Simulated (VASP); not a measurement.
Crystal: Cr.

```
Cr
1.0
    -1.39425    1.39425    1.39425
     1.39425   -1.39425    1.39425
     1.39425    1.39425   -1.39425
Cr
1
Direct
  0.00000 0.00000 0.00000
```

Base run:

- Program: VASP 6.6.1
- Functional: LDA
- Potentials or basis: VASP PAW LDA potentials, release 64 (Cr_pv)
- Cutoff: 520 eV
- k mesh: 16 × 16 × 16
- Occupations: fermi-dirac, width 0.6 eV
- Spin: no spin polarisation

Its results: band gap on the k mesh zero (band 6 reaches 14.64 eV, above the bottom of band 7 at 10.89 eV); pressure 13.9 GPa.

Problem. The run is repeated on the same cell with these changes: occupations from fermi-dirac, width 0.6 eV to fermi-dirac, width 0.3 eV. What comes out?

Solution. Band gap on the k mesh zero (band 6 reaches 14.48 eV, above the bottom of band 7 at 10.77 eV); pressure 2.4 GPa.

Caveats: the run has no spin polarisation.

The LDA single point behind this needed 7.8 s of wall time on one MPI rank of Intel Xeon Platinum 8488C (Sapphire Rapids). Command: `mpirun -np 1 vasp_std > vasp.out`. The host was shared, so the time is rough.
